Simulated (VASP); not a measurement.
Ga16HN16 (a cell with a defect), 33 atoms in the cell. The cell holds a defect, 33 atoms: a = 6.437 Å, b = 6.437 Å, c = 10.487 Å, α = 90.00°, β = 90.00°, γ = 120.00°. 

```yaml
Program: VASP 6.6.1
Task: single point
Functional: PBE
Potentials_or_basis: VASP PAW PBE potentials, release 64 (Ga_d, N, H)
Cutoff: 520 eV
k_mesh: 1 × 1 × 1, shifted
Occupations: gaussian, width 0.01 eV
Spin: collinear spin
Fixed_moment: 1 μB
Dipole_correction: no
Further_INCAR_settings: LREAL = Auto; ALGO = Normal; EDIFF = 1e-06; NBANDS = 170
```

Potentials or basis: VASP PAW PBE potentials, release 64 (Ga_d, N, H).

Command:

```bash
$ cat potpaw_PBE.64/Ga_d/POTCAR potpaw_PBE.64/N/POTCAR potpaw_PBE.64/H/POTCAR > POTCAR
$ mpirun -np 1 vasp_std > vasp.out
```

Hardware: 1 thread of Intel(R) Xeon(R) Platinum 8488C (Sapphire Rapids), on a shared host.

Task: Estimate the wall time of this run.

Result: Run time: 21 min on 1 thread of Intel(R) Xeon(R) Platinum 8488C (Sapphire Rapids) (shared host), peak memory 0.86 GiB. Counts: scf iterations 19, k points 6.
